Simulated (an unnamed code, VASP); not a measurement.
## BiTe: VASP beside the unnamed code

INCAR

```
ALGO = Normal ; EDIFF = 1E-6
ENCUT = 520 ; GGA = PS
ISIF = 2 ; ISMEAR = 0
LASPH = T ; LCHARG = T
LELF = T ; LREAL = F
LVHAR = T ; LWAVE = F
NBANDS = 18 ; NELM = 80
PREC = Accurate ; SIGMA = 0.15
```

Contents of KPOINTS:

```
k-points
0
Gamma
  18 18 18
```

POSCAR

```
BiTe
1.0
    2.3992465521      1.3852056427      3.1951106400
   -2.3992465521      1.3852056427      3.1951106400
    0.0000000000     -2.7704112854      3.1951106400
Bi Te
1 1
Direct
    0.5000000000      0.5000000000      0.5000000000
    0.0000000000      0.0000000000      0.0000000000
```

Input for the unnamed code:

```yaml
crystal:
  lattice:
    - [2.3992465521, 1.3852056427, 3.19511064]
    - [-2.3992465521, 1.3852056427, 3.19511064]
    - [0.0, -2.7704112854, 3.19511064]
  atoms:
    - { symbol: Bi, position: [0.5, 0.5, 0.5] }
    - { symbol: Te, position: [0.0, 0.0, 0.0] }
basis:
  ecutwfc: 420
kpoints:
  mp_grid: { grid: [18, 18, 18] }
hamiltonian:
  xc: pbesol
scf:
  occupations: { method: gaussian, width: 0.15 }
output:
  forces: true
  stress: true
  eigenvalues: true
```

Alike in both runs: task single point; functional PBEsol; k mesh 18 × 18 × 18; occupations gaussian, width 0.15 eV; no spin polarisation.

|  | VASP | unnamed code |
| --- | --- | --- |
| version | VASP 6.6.1 | unnamed code |
| potentials or method | VASP PAW PBE potentials, release 64 (Bi_d, Te) | scalar-relativistic, plane waves, PAW |
| plane-wave cutoff (eV) | 520 | 420 |
| valence electrons in the cell | 21 | 31 |

```tsv
	VASP	unnamed code	unnamed code less VASP
gap on the k mesh at the Fermi level (eV)	none	none	-
pressure (GPa)	0.0	0.0	+0.01
```

VASP's potentials were made for PBE, not for PBEsol. A gap of «none» marks a metal or a gap that the smearing closes. VASP's potentials hold 21 valence electrons a cell and the unnamed code's 31, so a difference there can come from the potentials and not from the codes.

Neither program's run includes spin-orbit coupling.

Run times:

- unnamed code: 18 s of wall time on 1 thread of an Intel Xeon 6975P-C (Granite Rapids), started by `dft run input.yaml --threads 1 --pin off --max-ram 2560MiB --backend cpu --events-out ev --progress --plain --runs-dir out`.

Each run was timed once on a shared host, so it is rough. A run may also have computed things that aren't shown. The unnamed code was a development build.
